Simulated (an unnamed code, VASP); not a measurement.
**One calculation of GaB2As3, two programs**

Contents of INCAR:

```
SYSTEM = GaB2As3
PREC = Accurate
ENCUT = 560
EDIFF = 1E-6
ISMEAR = -1
SIGMA = 0.02
LREAL = .FALSE.
LASPH = .TRUE.
NELM = 120
ALGO = Normal
ISIF = 2
LWAVE = .FALSE.
LCHARG = .TRUE.
GGA = PE
LELF = .TRUE.
LVHAR = .TRUE.
NBANDS = 41
GGA_COMPAT = .FALSE.
```

Contents of KPOINTS:

```
Automatic mesh
0
G
  10 10 10
  0 0 0
```

The input POSCAR:

```
GaB2As3
1.0
   -1.7798212736      1.7798212736      7.7810236786
    1.7798212736     -1.7798212736      7.7810236786
    1.7798212736      1.7798212736     -7.7810236786
B As Ga
2 3 1
Direct
    0.8252146027      0.8252146027      0.0000000000
    0.1747853973      0.1747853973      0.0000000000
    0.2500000000      0.7500000000      0.5000000000
    0.6005100683      0.1005100683      0.5000000000
    0.8994899317      0.3994899317      0.5000000000
    0.5000000000      0.5000000000      0.0000000000
```

Input for the unnamed code:

```yaml
crystal:
  lattice:
    - [-1.7798212736, 1.7798212736, 7.7810236786]
    - [1.7798212736, -1.7798212736, 7.7810236786]
    - [1.7798212736, 1.7798212736, -7.7810236786]
  atoms:
    - { symbol: B, position: [0.8252146027, 0.8252146027, 0.0] }
    - { symbol: As, position: [0.25, 0.75, 0.5] }
    - { symbol: B, position: [0.1747853973, 0.1747853973, 0.0] }
    - { symbol: As, position: [0.6005100683, 0.1005100683, 0.5] }
    - { symbol: Ga, position: [0.5, 0.5, 0.0] }
    - { symbol: As, position: [0.8994899317, 0.3994899317, 0.5] }
kpoints:
  mp_grid: { grid: [10, 10, 10] }
  band_path:
    path:
      - [[0.0, 0.0, 0.0], [5.498471144013e-18, -5.498471144013e-18, 0.5], [0.25, 0.25, 0.25], [2.755103911014e-17, 0.5, -2.755103911014e-17], [0.0, 0.0, 0.0], [0.5, 0.5, -0.5], [0.2630803486996, 0.7369196513004, -0.2630803486996]]
      - [[-0.2630803486996, 0.2630803486996, 0.2630803486996], [0.0, 0.0, 0.0]]
      - [[5.498471144013e-18, -5.498471144013e-18, 0.5], [-0.02616069739912, 0.02616069739912, 0.5]]
      - [[0.5, 0.5, -0.02616069739912], [0.5, 0.5, -0.5]]
    npoints: 10
hamiltonian:
  xc: pbe
scf:
  occupations: { method: fermi_dirac, width: 0.02 }
  n_extra_bands: 5
output:
  forces: true
  stress: true
  eigenvalues: true
```

Alike in both runs: task single point; functional PBE; k mesh 10 × 10 × 10; occupations fermi-dirac, width 0.02 eV; no spin polarisation.

|  | VASP | unnamed code |
| --- | --- | --- |
| version | VASP 6.6.1 | unnamed code |
| potentials or method | VASP PAW PBE potentials, release 64 (B, As_d, Ga_d) | plane waves, PAW |
| plane-wave cutoff (eV) | 560 | 420 |
| valence electrons in the cell | 64 | 64 |

|  | VASP | unnamed code | unnamed code less VASP |
| --- | --- | --- | --- |
| pressure (GPa) | 2.4 | 2.4 | +0.02 |
| rms of the force components (eV/Å) | 0.078 | 0.074 | -0.0035 |

With one functional, cell and mesh, what is left measures potentials, basis and numerics.

Time and hardware:

|  | unnamed code | VASP |
| --- | --- | --- |
| wall time | 35 s | not given |
| run on | 4 threads | 1 core |
| processor | AMD EPYC (Zen 3) | Intel Xeon Platinum 8259CL (Skylake/Cascade Lake) |
| launch command | `dft run input.yaml --threads 4 --pin off --max-ram 6451MiB --backend cpu --events-out ev --progress --plain --runs-dir out` | `mpirun -np 1 vasp_std > vasp.out` |

Each run was timed once on a shared host, so it is rough. A run may also have computed things that aren't shown. The unnamed code was a development build. These times show the scale of the cost.
